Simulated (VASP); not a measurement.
# FeSi32 (a cell with a defect) in VASP: single point with PBE

Aim: the single point of FeSi32 (a cell with a defect) with PBE.

Program: VASP 6.6.1. These are calculated values, not measurements. Logs are shortened: lines on timing, memory, paths and dates and some standing lists are left out, and cuts for length are marked.

### 1 The cell of the first run

The cell holds a defect, 33 atoms: a = 9.474 Å, b = 9.474 Å, c = 9.474 Å, α = 109.47°, β = 109.47°, γ = 109.47°.

### 2 Single point, PBE, collinear spin, ferromagnetic start

INCAR

```
SYSTEM = FeSi32
  PREC = Accurate
  ENCUT = 520
  EDIFF = 1E-7
  ISMEAR = 0
  SIGMA = 0.02
  LREAL = Auto
  LASPH = .True.
  NELM = 150
  ALGO = Normal
  ISIF = 2
  LWAVE = .False.
  LCHARG = .False.
  ISPIN = 2
  MAGMOM = 0 0 0 0 0 0 0 0 0 0 0 0 0 0 0 0 0 0 0 0 0 0 0 0 0 0 0 0 0 0 0 0 2.52
  LORBIT = 11
  LMAXMIX = 4
  GGA = PE
  NBANDS = 94
  NELECT = 135.0
  KPAR = 2
```

KPOINTS

```
Automatic mesh
0
Gamma
  2 2 2
  0.5 0.5 0.5
```

POSCAR

```
FeSi32
1.0
   -5.4700937642      5.4700937642     -5.4700937642
    5.4700937642     -5.4700937642     -5.4700937642
   -5.4700937642     -5.4700937642      5.4700937642
Si Fe
32 1
Direct
    0.5015021896     -0.0000073125      0.2487280947
    0.2517238386     -0.0000081351      0.5003774374
    0.0006642482      0.0001285170      0.7381479503
    0.7479686229      0.7479142363      0.2483442805
    0.7467787896      0.0000112430      0.0028029684
    0.5006534838      0.7509301809      0.5006203034
    0.2490881434      0.7494267332      0.7494586339
    0.0001678216      0.5017555673      0.2487957353
   -0.0000485366      0.7471612327      0.0022804911
    0.7503853091      0.5000845722      0.5001966361
    0.4983977638      0.4982232696      0.7469766838
    0.2526408247      0.2526886301      0.2548319206
    0.2503669149      0.5000083395      0.0001036545
    0.0000485366      0.2520426631      0.5004381310
    0.7496562539      0.2489661163      0.7496129274
    0.4997968258      0.2505757779      0.0000399445
    0.7496894344      0.2497895025      0.4998904256
    0.5001964533      0.2501421473      0.7500866853
    0.2478505047      0.2480496786     -0.0033925378
   -0.0002978011     -0.0000394874      0.4897491918
   -0.0001169998      0.2528207120      0.2509993538
    0.7528251210     -0.0000648983      0.7493933700
    0.4961153532     -0.0000417726     -0.0022034357
    0.2500640865      0.7498478412      0.4999599857
    0.2526889044      0.0000073125      0.2510472506
   -0.0002678199      0.7520735800      0.7486330539
    0.7469809799      0.7471225679     -0.0018839714
    0.5030644114      0.5032288510      0.5011022879
    0.4999193100      0.7502313812      0.2501519277
    0.2504096930      0.5001681174      0.7502200468
   -0.0002072177      0.4965873744     -0.0021562702
    0.7502580718      0.4998378671      0.2501125317
   -0.0010860874     -0.0004388407     -0.0058736653
```

Potentials or basis: VASP PAW PBE potentials, release 64 (Si, Fe).

Run with:

```console
> cat potpaw_PBE.64/Si/POTCAR potpaw_PBE.64/Fe/POTCAR > POTCAR
> mpirun -np 4 vasp_std > vasp.out
```

OUTCAR:

```text
SYSTEM = FeSi32
   PREC = Accurate
   ENCUT = 520
   EDIFF = 1E-7
   ISMEAR = 0
   LREAL = Auto
   LASPH = .True.
   NELM = 150
   ISIF = 2
   ISPIN = 2
   LORBIT = 11
   GGA = PE
   NELECT = 135.0

 ion  position               nearest neighbor table
   1  0.502  1.000  0.249-  23 2.36  25 2.36  29 2.37  17 2.37
   2  0.252  1.000  0.500-  20 2.36  18 2.36  24 2.36  25 2.37
   3  0.001  0.000  0.738-  20 2.35  19 2.38  26 2.38  22 2.39  33 2.43
   4  0.748  0.748  0.248-  20 2.36  29 2.36  32 2.36  27 2.37
   5  0.747  0.000  0.003-  23 2.36  21 2.38  27 2.38  33 2.42  22 2.42
   6  0.501  0.751  0.501-  28 2.36  29 2.37  22 2.37  24 2.37
   7  0.249  0.749  0.749-  23 2.36  30 2.37  24 2.37  26 2.37
   8  0.000  0.502  0.249-  31 2.36  21 2.36  32 2.37  24 2.37
   9  1.000  0.747  0.002-  31 2.36  25 2.38  27 2.38  26 2.42  33 2.42
  10  0.750  0.500  0.500-  28 2.36  26 2.37  32 2.37  17 2.37
  11  0.498  0.498  0.747-  28 2.36  27 2.36  18 2.37  30 2.37
  12  0.253  0.253  0.255-  28 2.36  25 2.38  21 2.38  19 2.42  33 2.42
  13  0.250  0.500  0.000-  31 2.36  29 2.37  30 2.37  19 2.37
  14  0.000  0.252  0.500-  20 2.36  30 2.36  17 2.36  21 2.37
  15  0.750  0.249  0.750-  31 2.36  17 2.37  18 2.37  22 2.37
  16  0.500  0.251  0.000-  23 2.36  32 2.37  18 2.37  19 2.37
  17  0.750  0.250  0.500-  14 2.36   1 2.37  10 2.37  15 2.37
  18  0.500  0.250  0.750-   2 2.36  11 2.37  16 2.37  15 2.37
  19  0.248  0.248  0.997-  13 2.37  16 2.37   3 2.38  12 2.42  33 2.71
  20  1.000  1.000  0.490-   3 2.35   4 2.36  14 2.36   2 2.36
  21  1.000  0.253  0.251-   8 2.36  14 2.37   5 2.38  12 2.38  33 2.79
  22  0.753  1.000  0.749-   6 2.37  15 2.37   3 2.39   5 2.42  33 2.69
  23  0.496  1.000  0.998-   7 2.36  16 2.36   5 2.36   1 2.36
  24  0.250  0.750  0.500-   2 2.36   8 2.37   7 2.37   6 2.37
  25  0.253  0.000  0.251-   1 2.36   2 2.37  12 2.38   9 2.38  33 2.79
  26  1.000  0.752  0.749-  10 2.37   7 2.37   3 2.38   9 2.42  33 2.70
  27  0.747  0.747  0.998-  11 2.36   4 2.37   5 2.38   9 2.38  33 2.78
  28  0.503  0.503  0.501-   6 2.36  10 2.36  12 2.36  11 2.36
  29  0.500  0.750  0.250-   4 2.36   1 2.37  13 2.37   6 2.37
  30  0.250  0.500  0.750-  14 2.36  11 2.37  13 2.37   7 2.37
  31  1.000  0.497  0.998-  15 2.36  13 2.36   9 2.36   8 2.36
  32  0.750  0.500  0.250-   4 2.36   8 2.37  16 2.37  10 2.37
  33  0.999  1.000  0.994-   5 2.42   9 2.42  12 2.42   3 2.43  22 2.69  26 2.70  19 2.71  27 2.78
                            21 2.79  25 2.79

  LATTYP: Found a body centered cubic cell.
 ALAT       =    10.9401875284

  Lattice vectors:

 A1 = (  -5.4700937642,   5.4700937642,  -5.4700937642)
 A2 = (   5.4700937642,  -5.4700937642,  -5.4700937642)
 A3 = (  -5.4700937642,  -5.4700937642,   5.4700937642)

Analysis of symmetry for initial positions (statically):
=====================================================================
 Subroutine PRICEL returns:
 Original cell was already a primitive cell.

 Routine SETGRP: Setting up the symmetry group for a
 body centered cubic supercell.

 Subroutine GETGRP returns: Found  1 space group operations
 (whereof  1 operations were pure point group operations)
 out of a pool of 48 trial point group operations.

The static configuration has the point symmetry C_1 .

Analysis of symmetry for dynamics (positions and initial velocities):
=====================================================================
 Subroutine PRICEL returns:
 Original cell was already a primitive cell.

 Routine SETGRP: Setting up the symmetry group for a
 body centered cubic supercell.

 Subroutine GETGRP returns: Found  1 space group operations
 (whereof  1 operations were pure point group operations)
 out of a pool of 48 trial point group operations.

The dynamic configuration has the point symmetry C_1 .

Analysis of structural, dynamic, and magnetic symmetry:
=====================================================================
 Subroutine PRICEL returns:
 Original cell was already a primitive cell.

 Routine SETGRP: Setting up the symmetry group for a
 body centered cubic supercell.

 Subroutine GETGRP returns: Found  1 space group operations
 (whereof  1 operations were pure point group operations)
 out of a pool of 48 trial point group operations.

The overall configuration has the point symmetry C_1 .

 Subroutine INISYM returns: Found  1 space group operations
 (whereof  1 operations are pure point group operations),
 and found     1 'primitive' translations

[... 124 lines left out ...]
   NGXF,Y,Z  is equivalent  to a cutoff of  24.57, 24.57, 24.57 a.u.
 SYSTEM =  FeSi32
   PREC   = accura    normal or accurate (medium, high low for compatibility)
   ISTART =      0    job   : 0-new  1-cont  2-samecut
   ICHARG =      2    charge: 1-file 2-atom 10-const
   ISPIN  =      2    spin polarized calculation?
   LNONCOLLINEAR =      F non collinear calculations
   LSORBIT =      F    spin-orbit coupling
   LASPH  =      T    aspherical Exc in radial PAW
   ENCUT  =  520.0 eV  38.22 Ry    6.18 a.u.  17.62 17.62 17.62*2*pi/ulx,y,z
   NELM   =    150;   NELMIN=  2; NELMDL= -5     # of ELM steps
   EDIFF  = 0.1E-06   stopping-criterion for ELM
   LREAL  =      T    real-space projection
   EDIFFG = 0.1E-05   stopping-criterion for IOM
   NSW    =      0    number of steps for IOM
   IBRION =     -1    ionic relax: 0-MD 1-quasi-New 2-CG
   NFREE  =      0    steps in history (QN), initial steepest desc. (CG)
   ISIF   =      2    stress and relaxation
   ISYM   =      2    0-nonsym 1-usesym 2-fastsym
   POTIM  = 0.5000    time-step for ionic-motion
   TEBEG  =    0.0;   TEEND  =   0.0 temperature during run
   PSTRESS=    0.0 pullay stress
   NELECT =     135.0000    total number of electrons
   NUPDOWN=      -1.0000    fix difference up-down
   EMIN   =  10.00;   EMAX   =-10.00  energy-range for DOS
   EFERMI =   0.00;   METHOD = LEGACY
   ISMEAR =     0;   SIGMA  =   0.02  broadening in eV -4-tet -1-fermi 0-gaus
   EFERMI_NEDOS =   21; number of points for ismear=-14 and -15
   IALGO  =     38    algorithm
   IMIX   =      4    mixing-type and parameters
     AMIX     =   0.40;   BMIX     =  1.00
     AMIX_MAG =   1.60;   BMIX_MAG =  1.00
  volume/ion in A,a.u.               =      19.84       133.88
  Fermi-wavevector in a.u.,A,eV,Ry     =   0.967174  1.827694 12.727240  0.935426
  Thomas-Fermi vector in A             =   2.097038
   LORBIT       =     11    0 simple, 1 ext, 2 COOP (PROOUT), +10 PAW based schemes
   GGA     = PE    functional components
   LHFCALC =     F    Hartree Fock is set to
   AEXX    =    0.0000 exact exchange contribution
   IVDW    =     0    specifies the selected vdW correction
   LEPSILON=     F    determine dielectric tensor
   LRPA    =     F    only Hartree local field effects (RPA)
 spin polarized calculation
 Gauss-broadening in eV      SIGMA  =   0.02
  energy-cutoff  :      520.00
  volume of cell :      654.70
 maximum number of plane-waves:     17628
 NGX is ok and might be reduce to    70

 number of electron     135.0000008 magnetization       3.0000341

 Free energy of the ion-electron system (eV)
  ---------------------------------------------------
  ext. energy  EPLUGINS =         0.00000000
  ---------------------------------------------------
  free energy    TOTEN  =      -186.32770403 eV

  energy without entropy =     -186.32770403  energy(sigma->0) =     -186.32770403

 E-fermi :   5.7778     XC(G=0):  -9.4369

 val. band max:        5.6822851472   @ k =   0.2500   0.2500   0.2500
 cond. band min:       5.8720117861   @ k =   0.2500   0.2500  -0.2500
 fundamental gap:      0.1897266389
 Fermi energy:         5.7778219282

 spin component 1

 k-point     1 :       0.2500    0.2500    0.2500
  band No.  band energies     occupation
      1      -5.5801      1.00000
      2      -5.2989      1.00000
      3      -5.2711      1.00000
      4      -5.2706      1.00000
      5      -3.6413      1.00000
      6      -3.6160      1.00000
[... 317 lines left out ...]
     78       7.9984      0.00000
     79       8.0092      0.00000
 Fermi energy:         5.7778219282

 spin component 2

 k-point     1 :       0.2500    0.2500    0.2500
  band No.  band energies     occupation
      1      -5.5343      1.00000
      2      -5.2755      1.00000
      3      -5.2505      1.00000
      4      -5.2503      1.00000
      5      -3.5997      1.00000
      6      -3.5850      1.00000
[... 317 lines left out ...]
     78       8.0257      0.00000
     79       8.0326      0.00000
 [bands above 79 left out]

------------------------ aborting loop because EDIFF is reached ----------------------------------------

  FORCE on cell =-STRESS in cart. coord.  units (eV):
  Direction    XX          YY          ZZ          XY          YZ          ZX
  --------------------------------------------------------------------------------------
  -------------------------------------------------------------------------------------
  Total       -8.7375694     -8.7231012     -8.7175375     -0.0928463      0.1227537      0.1004417
  in kB      -21.3824229    -21.3470166    -21.3334014     -0.2272119      0.3004007      0.2457992
  external PRESSURE =     -21.3542803 kB  Pullay stress =       0.0000000 kB

 VOLUME and BASIS-vectors are now :
 -----------------------------------------------------------------------------
  energy-cutoff  :      520.00
  volume of cell :      654.70
      direct lattice vectors                 reciprocal lattice vectors
    -5.470093764  5.470093764 -5.470093764    -0.091406111  0.000000000 -0.091406111
     5.470093764 -5.470093764 -5.470093764     0.000000000 -0.091406111 -0.091406111
    -5.470093764 -5.470093764  5.470093764    -0.091406111 -0.091406111  0.000000000

 POSITION                                       TOTAL-FORCE (eV/Angst)
 -----------------------------------------------------------------------------------
      1.36622     -4.08736     -6.85275        -0.001149      0.000481     -0.001707
      1.35598     -6.83021     -4.10989         0.000979      0.000984     -0.000732
     -4.04067     -4.03481      4.03340         0.006563     -0.005873      0.007038
     -1.35876     -1.35817     -6.82415         0.001340     -0.000848     -0.005193
     -4.10022      4.06956     -4.06968         0.015558      0.000775      0.002133
     -1.36940     -4.10748     -4.10784         0.005732      0.000724      0.003506
[... 25 lines left out ...]
     -2.73796      0.00168     -5.47000         0.004057     -0.003059      0.001475
     -5.43442     -5.44150     -5.49388        -0.005673      0.001294     -0.012972
 -----------------------------------------------------------------------------------
    total drift:                                0.012653      0.003467     -0.003134

  FREE ENERGIE OF THE ION-ELECTRON SYSTEM (eV)
  ---------------------------------------------------
  free  energy   TOTEN  =      -186.3277040274 eV

  energy  without entropy=     -186.3277040274  energy(sigma->0) =     -186.32770403

 total charge

# of ion       s       p       d       tot
------------------------------------------
    1        0.750   0.920   0.000   1.670
    2        0.750   0.922   0.000   1.673
    3        0.745   0.933   0.000   1.677
    4        0.750   0.922   0.000   1.673
    5        0.744   0.921   0.000   1.666
    6        0.750   0.921   0.000   1.671
[... 25 lines left out ...]
   32        0.749   0.922   0.000   1.671
   33        0.346   0.404   6.401   7.150
--------------------------------------------------
tot         24.301  29.861   6.401  60.564

 magnetization (x)

# of ion       s       p       d       tot
------------------------------------------
    1        0.001   0.007   0.000   0.009
    2        0.001   0.008   0.000   0.009
    3       -0.001   0.017   0.000   0.016
    4        0.001   0.008   0.000   0.009
    5        0.000   0.027   0.000   0.027
    6        0.001   0.004   0.000   0.005
[... 25 lines left out ...]
   32        0.000   0.005   0.000   0.005
   33        0.015   0.013   2.301   2.330
--------------------------------------------------
tot          0.044   0.277   2.301   2.623
```

Wall time 5.7 min (4 MPI ranks of Intel Xeon Platinum 8259CL at 2.50GHz (Skylake/Cascade Lake), shared host); peak memory 0.67 GiB.

Results:

- Free energy: -186.3277 eV
- Largest force: 0.016 eV/Å
- Net moment: 3.00 μB per cell
- Site moments: Si +0.01, +0.02, +0.03, +0.00 (each value once); Fe +2.33 μB
- Valence electrons inside the program's atomic spheres: Si 1.67, 1.68, 1.66 (each value once); Fe 7.15

Forces on the atoms (eV/Å):
```
Si  -0.001  0.000 -0.002
Si   0.001  0.001 -0.001
Si   0.007 -0.006  0.007
Si   0.001 -0.001 -0.005
Si   0.016  0.001  0.002
Si   0.006  0.001  0.004
Si  -0.001  0.002 -0.002
Si  -0.001  0.003  0.002
Si  -0.003  0.013  0.009
Si  -0.002  0.001 -0.002
Si   0.001 -0.002 -0.002
Si  -0.005 -0.009 -0.012
Si  -0.003  0.004  0.004
Si   0.002  0.006  0.001
Si   0.005 -0.003 -0.001
Si   0.000  0.000  0.002
Si  -0.001 -0.003 -0.001
Si   0.000  0.000  0.002
Si  -0.003  0.001 -0.002
Si  -0.006  0.001  0.000
Si  -0.001 -0.002  0.001
Si   0.013 -0.003  0.001
Si  -0.007  0.000 -0.002
Si   0.001 -0.003  0.000
Si  -0.001  0.002  0.001
Si  -0.006  0.001  0.000
Si  -0.004  0.000  0.002
Si  -0.005  0.002  0.006
Si   0.000  0.002  0.002
Si   0.004 -0.003  0.004
Si  -0.005 -0.005 -0.004
Si   0.004 -0.003  0.001
Fe  -0.006  0.001 -0.013
```

Caveat: the cell carries a net charge on a neutralising background, which shifts energy and pressure; the cell is charged against a uniform background, so pressure and absolute levels hang on convention.
